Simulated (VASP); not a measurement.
Sr2Li3Mo:

```xyz
6
Lattice="5.4315 0.0000 0.0000 -2.7158 4.7038 0.0000 0.0000 0.0000 4.5261" Properties=species:S:1:pos:R:3 pbc="T T T"
Li    2.7158    0.0000    2.2630
Li   -1.3579    2.3519    2.2630
Li    1.3579    2.3519    2.2630
Sr    0.0000    3.1359    0.0000
Sr    2.7158    1.5679    0.0000
Mo    0.0000    0.0000    0.0000
```

The cell was generated, and may not be a known phase.

* Program: VASP 6.6.1
* Task: relaxation of cell and atoms
* Functional: PBE
* Potentials or basis: VASP PAW PBE potentials, release 64 (Li_sv, Sr_sv, Mo_sv)
* Cutoff: 600 eV
* k mesh: 6 × 6 × 4
* Occupations: gaussian, width 0.1 eV
* Spin: no spin polarisation

At the start: pressure 11.7 GPa; volume 19.27 Å³/atom.

Question: How do energy, volume and symmetry change on relaxing?

Answer: Over 7 steps the energy falls by 316.2 meV/atom and the volume is 27.95 Å³/atom (+45.0 %); space group P6/mmm (No. 191, to 0.1 Å) before and after.

The path:
```
step  energy change (eV)  largest force (eV/Å)  pressure (GPa)  volume (Å³)
   1              0.0000                0.0000           11.71       115.64
   2             -1.3386                0.0000            4.07       140.74
   3             -1.7626                0.0000           -0.03       166.47
   4             -1.7716                0.0000           -0.61       171.59
   5             -1.8710                0.0000           -0.44       170.49
   6             -1.8949                0.0000           -0.30       169.49
   7             -1.8970                0.0000           -0.07       167.68
```

Final structure:
```xyz
6
Lattice="5.8161 0.0000 0.0000 -2.9081 5.0369 0.0000 0.0000 0.0000 5.7239" Properties=species:S:1:pos:R:3 pbc="T T T"
Li    2.9081    0.0000    2.8620
Li   -1.4540    2.5185    2.8620
Li    1.4540    2.5185    2.8620
Sr    0.0000    3.3579    0.0000
Sr    2.9081    1.6790    0.0000
Mo    0.0000    0.0000    0.0000
```

Caveat: the cutoff is under 1.25 times the usual one of these potentials, so pressure, stress and relaxed cells hold a basis-set (Pulay) error; the volume moved by over 15 % at a fixed basis, so the end points are rough.

The PBE cell relaxation behind this (6 atoms in its input) took 9.1 min (wall time) on one MPI rank of Intel Xeon 8481C. Launch command: `mpirun -np 1 vasp_std > vasp.out`. The host was shared, so the time is rough.
